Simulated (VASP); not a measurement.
# SiGe3 (R3m) in VASP: notebook, part 3 of 3

VASP 6.6.1.

### 5 Single point, PBE (23.55 Å³/atom)

This run uses another cell than the first one, of 23.55 Å³/atom.

File INCAR:

```
SYSTEM = SiGe3
PREC = Accurate ; ENCUT = 520
EDIFF = 1E-6 ; ISMEAR = 0
SIGMA = 0.01 ; LREAL = .False.
LASPH = .True. ; NELM = 60
ALGO = Normal ; ISIF = 2
LWAVE = .False. ; LCHARG = .True.
GGA = PE ; LELF = .True.
LVHAR = .True. ; NBANDS = 31
```

File KPOINTS:

```
regular mesh
0
Gamma
  6 6 6
  0 0 0
```

File POSCAR:

```
SiGe3
1.0
    2.0271704385      1.1703873984      6.6186235148
   -2.0271704385      1.1703873984      6.6186235148
    0.0000000000     -2.3407747968      6.6186235148
Si Ge
1 3
Direct
    1.0000089734      0.0000089734      0.0000089734
    0.5000418458      0.5000418458      0.5000418458
    0.3732519593      0.3732519593      0.3732519593
    0.8766972216      0.8766972216      0.8766972216
```

Potentials or basis: VASP PAW PBE potentials, release 64 (Si, Ge_d).

Run with:

```sh
cat potpaw_PBE.64/Si/POTCAR potpaw_PBE.64/Ge_d/POTCAR > POTCAR
mpirun -np 1 vasp_std > vasp.out
```

OUTCAR:

```text
SYSTEM = SiGe3
   PREC = Accurate
   ENCUT = 520
   EDIFF = 1E-6
   ISMEAR = 0
   LREAL = .False.
   LASPH = .True.
   NELM = 60
   ISIF = 2
   GGA = PE

 ion  position               nearest neighbor table
   1  0.000  0.000  0.000-   4 2.45   3 2.47   3 2.47   3 2.47
   2  0.500  0.500  0.500-   4 2.49   4 2.49   4 2.49   3 2.52
   3  0.373  0.373  0.373-   1 2.47   1 2.47   1 2.47   2 2.52
   4  0.877  0.877  0.877-   1 2.45   2 2.49   2 2.49   2 2.49

  LATTYP: Found a trigonal (rhomboedric) cell.
 ALAT       =     7.0203563926
 COS(alpha) =     0.8332398778

  Lattice vectors:

 A1 = (   2.0271704385,   1.1703873984,   6.6186235148)
 A2 = (  -2.0271704385,   1.1703873984,   6.6186235148)
 A3 = (   0.0000000000,  -2.3407747968,   6.6186235148)

Analysis of symmetry for initial positions (statically):
=====================================================================
 Subroutine PRICEL returns:
 Original cell was already a primitive cell.

 Routine SETGRP: Setting up the symmetry group for a
 trigonal (rhombohedral) supercell.

 Subroutine GETGRP returns: Found  6 space group operations
 (whereof  6 operations were pure point group operations)
 out of a pool of 12 trial point group operations.

The static configuration has the point symmetry C_3v.

Analysis of symmetry for dynamics (positions and initial velocities):
=====================================================================
 Subroutine PRICEL returns:
 Original cell was already a primitive cell.

 Routine SETGRP: Setting up the symmetry group for a
 trigonal (rhombohedral) supercell.

 Subroutine GETGRP returns: Found  6 space group operations
 (whereof  6 operations were pure point group operations)
 out of a pool of 12 trial point group operations.

The dynamic configuration has the point symmetry C_3v.

 Subroutine INISYM returns: Found  6 space group operations
 (whereof  6 operations are pure point group operations),
 and found     1 'primitive' translations
[... 112 lines left out ...]
   EMIN   =  10.00;   EMAX   =-10.00  energy-range for DOS
   EFERMI =   0.00;   METHOD = LEGACY
   ISMEAR =     0;   SIGMA  =   0.01  broadening in eV -4-tet -1-fermi 0-gaus
   EFERMI_NEDOS =   21; number of points for ismear=-14 and -15
   IALGO  =     38    algorithm
   IMIX   =      4    mixing-type and parameters
     AMIX     =   0.40;   BMIX     =  1.00
     AMIX_MAG =   1.60;   BMIX_MAG =  1.00
  volume/ion in A,a.u.               =      23.55       158.96
  Fermi-wavevector in a.u.,A,eV,Ry     =   1.289084  2.436015 22.609307  1.661737
  Thomas-Fermi vector in A             =   2.420998
   LORBIT       =      0    0 simple, 1 ext, 2 COOP (PROOUT), +10 PAW based schemes
   GGA     = PE    functional components
   LHFCALC =     F    Hartree Fock is set to
   AEXX    =    0.0000 exact exchange contribution
   IVDW    =     0    specifies the selected vdW correction
   LEPSILON=     F    determine dielectric tensor
   LRPA    =     F    only Hartree local field effects (RPA)
 non-spin polarized calculation
 Gauss-broadening in eV      SIGMA  =   0.01
  energy-cutoff  :      520.00
  volume of cell :       94.22
 maximum number of plane-waves:      2567
 NGX is ok and might be reduce to    54
   NGX = 27   NGY = 27   NGZ = 27

 number of electron      46.0000017 magnetization

 Free energy of the ion-electron system (eV)
  ---------------------------------------------------
  ext. energy  EPLUGINS =         0.00000000
  ---------------------------------------------------
  free energy    TOTEN  =       -18.85607753 eV

  energy without entropy =      -18.85607730  energy(sigma->0) =      -18.85607742

 E-fermi :   4.5820     XC(G=0):  -9.4970

 val. band max:        4.5573501007   @ k =   0.0000   0.0000   0.0000
 cond. band min:       4.6053988538   @ k =   0.0000   0.0000   0.0000
 fundamental gap:      0.0480487531
 Fermi energy:         4.5820449707

 k-point     1 :       0.0000    0.0000    0.0000
  band No.  band energies     occupation
      1     -20.0633      2.00000
      2     -20.0530      2.00000
      3     -20.0530      2.00000
      4     -20.0002      2.00000
      5     -20.0002      2.00000
      6     -19.9674      2.00000
[... 805 lines left out ...]
     30      11.3312      0.00000
     31      11.8597      0.00000

 [... further k-points ...]
[... 5 lines left out ...]
  --------------------------------------------------------------------------------------
  -------------------------------------------------------------------------------------
  Total       -1.0853006     -1.0853006     -1.2037637      0.0000000     -0.0000000      0.0000000
  in kB      -18.4553296    -18.4553296    -20.4697708      0.0000000     -0.0000000      0.0000000
  external PRESSURE =     -19.1268100 kB  Pullay stress =       0.0000000 kB

 VOLUME and BASIS-vectors are now :
 -----------------------------------------------------------------------------
  energy-cutoff  :      520.00
  volume of cell :       94.22
      direct lattice vectors                 reciprocal lattice vectors
     2.027170438  1.170387398  6.618623515     0.246649216  0.142402991  0.050362939
    -2.027170438  1.170387398  6.618623515    -0.246649216  0.142402991  0.050362939
     0.000000000 -2.340774797  6.618623515     0.000000000 -0.284805983  0.050362939

 POSITION                                       TOTAL-FORCE (eV/Angst)
 -----------------------------------------------------------------------------------
      0.00000      0.00000      0.00018         0.000000      0.000000     -0.004911
      0.00000      0.00000      9.92877         0.000000     -0.000000      0.033720
      0.00000      0.00000      7.41124         0.000000      0.000000     -0.018521
      0.00000      0.00000     17.40759         0.000000      0.000000     -0.010287
 -----------------------------------------------------------------------------------
    total drift:                                0.000000     -0.000000      0.000340

  FREE ENERGIE OF THE ION-ELECTRON SYSTEM (eV)
  ---------------------------------------------------
  free  energy   TOTEN  =       -18.8560775328 eV

  energy  without entropy=      -18.8560773036  energy(sigma->0) =      -18.85607742
```

OSZICAR:

```text
N       E                     dE             d eps       ncg     rms          rms(c)
DAV:   1     0.397864565965E+03    0.39786E+03   -0.22744E+04  2280   0.362E+03
DAV:   2     0.514324830713E+02   -0.34643E+03   -0.33160E+03  1984   0.806E+02
DAV:   3    -0.153545276028E+02   -0.66787E+02   -0.65816E+02  2355   0.192E+02
DAV:   4    -0.189419586125E+02   -0.35874E+01   -0.35834E+01  2313   0.506E+01
DAV:   5    -0.190230263707E+02   -0.81068E-01   -0.81061E-01  2310   0.872E+00    0.468E+00
DAV:   6    -0.189097929297E+02    0.11323E+00   -0.63766E-02  2868   0.460E+00    0.279E+00
DAV:   7    -0.188522602358E+02    0.57533E-01   -0.12261E-01  2152   0.290E+00    0.215E-01
DAV:   8    -0.188546620937E+02   -0.24019E-02   -0.12715E-02  2574   0.200E+00    0.126E-01
DAV:   9    -0.188558204233E+02   -0.11583E-02   -0.19707E-03  2195   0.129E+00    0.547E-02
DAV:  10    -0.188560203762E+02   -0.19995E-03   -0.32716E-04  2432   0.638E-01    0.262E-02
DAV:  11    -0.188560718608E+02   -0.51485E-04   -0.13795E-04  2287   0.153E-01    0.819E-03
DAV:  12    -0.188560767845E+02   -0.49237E-05   -0.15390E-05  2492   0.746E-02    0.264E-03
DAV:  13    -0.188560775328E+02   -0.74826E-06   -0.14198E-06  1540   0.354E-02
   1 F= -.18856078E+02 E0= -.18856077E+02  d E =-.229125E-06
```

stdout:

```text
POSCAR found type information on POSCAR SiGe
 POSCAR found :  2 types and       4 ions
 scaLAPACK will be used
 LDA part: xc-table for (Slater+PW92), standard interpolation
 POSCAR, INCAR and KPOINTS ok, starting setup
 FFT: planning ... GRIDC
 FFT: planning ... GRID_SOFT
 FFT: planning ... GRID
 WAVECAR not read
 entering main loop
```

Wall time 2.1 min (1 thread of Intel Xeon 6975P-C (Granite Rapids), shared host); peak memory 0.41 GiB.

What came out:

```
Free energy            : -18.8561 eV
Pressure               : -1.9 GPa
Largest force          : 0.034 eV/Å
Band gap on the k mesh : 0.05 eV
```

Forces in eV/Å, atoms in the order of the input:
```
Si   0.000  0.000 -0.005
Ge   0.000  0.000  0.034
Ge   0.000  0.000 -0.019
Ge   0.000  0.000 -0.010
```

Stress tensor (GPa, compression positive):
```
-1.85  0.00  0.00
 0.00 -1.85  0.00
 0.00  0.00 -2.05
```

A k mesh can miss the band edges.

### 6 Single point, PBE (24.24 Å³/atom)

This run uses another cell than the first one, of 24.24 Å³/atom.

File INCAR:

```
PREC = Accurate ; ENCUT = 520
EDIFF = 1E-6 ; ISMEAR = 0
SIGMA = 0.01 ; LREAL = False
LASPH = True ; NELM = 100
ALGO = Normal ; ISIF = 2
LWAVE = False ; LCHARG = False
GGA = PE ; NBANDS = 31
```

File KPOINTS:

```
Automatic mesh
0
Gamma
  6 6 6
```

File POSCAR:

```
SiGe3
1.0
    2.0466636578      1.1816418138      6.6822680298
   -2.0466636578      1.1816418138      6.6822680298
    0.0000000000     -2.3632836275      6.6822680299
Si Ge
1 3
Direct
    1.0000089734      0.0000089734      0.0000089734
    0.5000418458      0.5000418458      0.5000418458
    0.3732519593      0.3732519593      0.3732519593
    0.8766972216      0.8766972216      0.8766972216
```

Potentials or basis: VASP PAW PBE potentials, release 64 (Si, Ge_d).

Run with:

```sh
cat potpaw_PBE.64/Si/POTCAR potpaw_PBE.64/Ge_d/POTCAR > POTCAR
mpirun -np 1 vasp_std > vasp.out
```

OUTCAR:

```text
PREC = Accurate
   ENCUT = 520
   EDIFF = 1E-6
   ISMEAR = 0
   LREAL = False
   LASPH = True
   NELM = 100
   ISIF = 2
   GGA = PE

 ion  position               nearest neighbor table
   1  0.000  0.000  0.000-   4 2.47   3 2.50   3 2.50   3 2.50
   2  0.500  0.500  0.500-   4 2.52   4 2.52   4 2.52   3 2.54
   3  0.373  0.373  0.373-   1 2.50   1 2.50   1 2.50   2 2.54
   4  0.877  0.877  0.877-   1 2.47   2 2.52   2 2.52   2 2.52

  LATTYP: Found a trigonal (rhomboedric) cell.
 ALAT       =     7.0878639608
 COS(alpha) =     0.8332398778

  Lattice vectors:

 A1 = (   2.0466636578,   1.1816418138,   6.6822680298)
 A2 = (  -2.0466636578,   1.1816418138,   6.6822680298)
 A3 = (   0.0000000000,  -2.3632836275,   6.6822680299)

Analysis of symmetry for initial positions (statically):
=====================================================================
 Subroutine PRICEL returns:
 Original cell was already a primitive cell.

 Routine SETGRP: Setting up the symmetry group for a
 trigonal (rhombohedral) supercell.

 Subroutine GETGRP returns: Found  6 space group operations
 (whereof  6 operations were pure point group operations)
 out of a pool of 12 trial point group operations.

The static configuration has the point symmetry C_3v.

Analysis of symmetry for dynamics (positions and initial velocities):
=====================================================================
 Subroutine PRICEL returns:
 Original cell was already a primitive cell.

 Routine SETGRP: Setting up the symmetry group for a
 trigonal (rhombohedral) supercell.

 Subroutine GETGRP returns: Found  6 space group operations
 (whereof  6 operations were pure point group operations)
 out of a pool of 12 trial point group operations.

The dynamic configuration has the point symmetry C_3v.

 Subroutine INISYM returns: Found  6 space group operations
 (whereof  6 operations are pure point group operations),
 and found     1 'primitive' translations
[... 112 lines left out ...]
   EMIN   =  10.00;   EMAX   =-10.00  energy-range for DOS
   EFERMI =   0.00;   METHOD = LEGACY
   ISMEAR =     0;   SIGMA  =   0.01  broadening in eV -4-tet -1-fermi 0-gaus
   EFERMI_NEDOS =   21; number of points for ismear=-14 and -15
   IALGO  =     38    algorithm
   IMIX   =      4    mixing-type and parameters
     AMIX     =   0.40;   BMIX     =  1.00
     AMIX_MAG =   1.60;   BMIX_MAG =  1.00
  volume/ion in A,a.u.               =      24.24       163.59
  Fermi-wavevector in a.u.,A,eV,Ry     =   1.276806  2.412814 22.180678  1.630234
  Thomas-Fermi vector in A             =   2.409441
   LORBIT       =      0    0 simple, 1 ext, 2 COOP (PROOUT), +10 PAW based schemes
   GGA     = PE    functional components
   LHFCALC =     F    Hartree Fock is set to
   AEXX    =    0.0000 exact exchange contribution
   IVDW    =     0    specifies the selected vdW correction
   LEPSILON=     F    determine dielectric tensor
   LRPA    =     F    only Hartree local field effects (RPA)
 non-spin polarized calculation
 Gauss-broadening in eV      SIGMA  =   0.01
  energy-cutoff  :      520.00
  volume of cell :       96.96
 maximum number of plane-waves:      2646
 NGX is ok and might be reduce to    54
   NGX = 27   NGY = 27   NGZ = 27

 number of electron      46.0000003 magnetization

 Free energy of the ion-electron system (eV)
  ---------------------------------------------------
  ext. energy  EPLUGINS =         0.00000000
  ---------------------------------------------------
  free energy    TOTEN  =       -18.81134389 eV

  energy without entropy =      -18.81129165  energy(sigma->0) =      -18.81131777

 E-fermi :   4.2985     XC(G=0):  -9.3697

 val. band max:        4.2984879000   @ k =   0.0000   0.0000   0.0000
 cond. band min:       4.2984879002   @ k =   0.0000   0.0000   0.0000
 fundamental gap:      0.0000000001
 Fermi energy:         4.2984879001

 k-point     1 :       0.0000    0.0000    0.0000
  band No.  band energies     occupation
      1     -20.2994      2.00000
      2     -20.2828      2.00000
      3     -20.2828      2.00000
      4     -20.2380      2.00000
      5     -20.2380      2.00000
      6     -20.2129      2.00000
[... 805 lines left out ...]
     30      10.9256      0.00000
     31      11.4653      0.00000

 [... further k-points ...]
[... 5 lines left out ...]
  --------------------------------------------------------------------------------------
  -------------------------------------------------------------------------------------
  Total       -1.9973933     -1.9973933     -2.0995686      0.0000000      0.0000000      0.0000000
  in kB      -33.0040100    -33.0040100    -34.6923068      0.0000000      0.0000000      0.0000000
  external PRESSURE =     -33.5667756 kB  Pullay stress =       0.0000000 kB

 VOLUME and BASIS-vectors are now :
 -----------------------------------------------------------------------------
  energy-cutoff  :      520.00
  volume of cell :       96.96
      direct lattice vectors                 reciprocal lattice vectors
     2.046663658  1.181641814  6.682268030     0.244300033  0.141046690  0.049883263
    -2.046663658  1.181641814  6.682268030    -0.244300033  0.141046690  0.049883263
     0.000000000 -2.363283627  6.682268030     0.000000000 -0.282093380  0.049883263

 POSITION                                       TOTAL-FORCE (eV/Angst)
 -----------------------------------------------------------------------------------
      0.00000      0.00000      0.00018         0.000000     -0.000000     -0.028802
      0.00000      0.00000     10.02424         0.000000      0.000000      0.030023
      0.00000      0.00000      7.48251         0.000000     -0.000000     -0.005023
      0.00000      0.00000     17.57498         0.000000      0.000000      0.003801
 -----------------------------------------------------------------------------------
    total drift:                                0.000000      0.000000      0.000190

  FREE ENERGIE OF THE ION-ELECTRON SYSTEM (eV)
  ---------------------------------------------------
  free  energy   TOTEN  =       -18.8113438928 eV

  energy  without entropy=      -18.8112916530  energy(sigma->0) =      -18.81131777
```

It took 1.7 min on 1 thread of Intel Xeon 6975P-C (Granite Rapids), shared host; peak memory 0.41 GiB.

Results:

- Free energy: -18.8113 eV
- Pressure: -3.4 GPa
- Largest force: 0.030 eV/Å
- Band gap on the k mesh: zero (filled and empty bands touch)

Forces on the atoms (eV/Å):
```
Si   0.000  0.000 -0.029
Ge   0.000  0.000  0.030
Ge   0.000  0.000 -0.005
Ge   0.000  0.000  0.004
```

Stress tensor (GPa, compression positive):
```
-3.30  0.00  0.00
 0.00 -3.30  0.00
 0.00  0.00 -3.47
```

Levels at points of the mesh, in eV from the Fermi level:
| k point | band 20 | band 21 | band 22 | band 23 | band 24 | band 25 | band 26 | band 27 |
| --- | --- | --- | --- | --- | --- | --- | --- | --- |
| (0.00, 0.00, 0.00) | -1.29 | -0.20 | -0.04 | 0.00 | 0.00 | 0.28 | 2.43 | 2.43 |
| (0.50, 0.00, 0.00) | -3.37 | -3.31 | -2.28 | -2.01 | 1.27 | 1.61 | 3.94 | 4.08 |
| (0.50, 0.50, 0.00) | -2.76 | -2.75 | -1.25 | -1.25 | 0.14 | 0.80 | 0.95 | 3.57 |
| (0.50, 0.50, 0.50) | -0.98 | -0.98 | -0.62 | -0.62 | 0.59 | 0.71 | 3.23 | 3.23 |

Caveat: the cell stands under tension; semilocal functionals underestimate gaps, and a narrow one can read as zero.

### 7 The runs side by side

```csv
cell,gap on the mesh (eV),pressure (GPa),largest force (eV/Å)
"a = 6.810 Å, angles 33.6°, 4 atoms",0.40,4.7,0.04
"a = 6.881 Å, angles 33.6°, 4 atoms",0.35,2.1,0.02
"a = 6.952 Å, angles 33.6°, 4 atoms",0.22,-0.1,0.01
"a = 7.020 Å, angles 33.6°, 4 atoms",0.05,-1.9,0.03
"a = 7.088 Å, angles 33.6°, 4 atoms",none,-3.4,0.03
```

Alike in all rows: task single point; level PBE; potentials or basis VASP PAW PBE potentials, release 64 (Si, Ge_d); no spin polarisation; k mesh 6 × 6 × 6; cutoff (eV) 520; smearing gaussian 0.01 eV.

Caveats: the cell stands under pressure (at least some runs); the cell stands under tension (at least some runs); semilocal functionals underestimate gaps, and a narrow one can read as zero (at least some runs).

Absolute energies hang on the potentials; compare differences alone.
